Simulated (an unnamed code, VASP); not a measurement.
**H4SO in VASP and in the unnamed code**

```
CELL_PARAMETERS angstrom
0.00000 3.09140 3.09140
3.09140 0.00000 3.09140
3.09140 3.09140 0.00000
ATOMIC_POSITIONS crystal
H 0.87722 0.37426 0.37426
H 0.37426 0.37426 0.37426
H 0.37426 0.87722 0.37426
H 0.37426 0.37426 0.87722
S 0.00000 0.00000 0.00000
O 0.75000 0.75000 0.75000
```

Change from the starting cell: species swapped into the ErCdCu4 type (F-43m, No. 216).

Alike in both runs: task relaxation of cell and atoms; functional PBE; dispersion D3(BJ); k mesh 6 × 6 × 6; occupations gaussian, width 0.1 eV; collinear spin.

```csv
,VASP,unnamed code
version,VASP 6.6.1,unnamed code
potentials or method,"VASP PAW PBE potentials, release 64 (H, S, O), cutoff 600 eV","scalar-relativistic, plane waves, PAW"
valence electrons in the cell,16,16
```

|  | VASP | unnamed code | unnamed code less VASP |
| --- | --- | --- | --- |
| gap on the k mesh at the Fermi level, each at its own relaxed structure (eV) | none | none | - |
| net moment per atom (μB) | 0.00 | 0.06 | +0.065 |
| size of the moment on the site where the two differ most (μB) | 0.00 | 0.23 | +0.225 |
| relaxed volume (Å³/atom) | 6.29 | 6.31 | +0.018 |
| relaxed length of the cell vector where the two differ most in proportion (Å) | 3.766 | 3.769 | +0.0036 |

Site moments also hang on the region over which each program counts them. A gap of «none» marks a metal or a gap that the smearing closes. The unnamed code's warnings: seeded moment not kept.

Noted on VASP's run: the volume moved by over 15 %.

Run times:

- unnamed code: 101 s of wall time on 1 thread of an Intel Xeon at 2.5 GHz (Skylake/Cascade Lake), started by `dft run input.yaml --threads 1 --pin off --max-ram 2560MiB --backend cpu --events-out ev --progress --plain --runs-dir out`.

Each time is that of a single run on a shared host, so it is rough. The unnamed code's time covers its whole relaxation, of 13 steps. The unnamed code was a development build. These times show the scale of the cost.
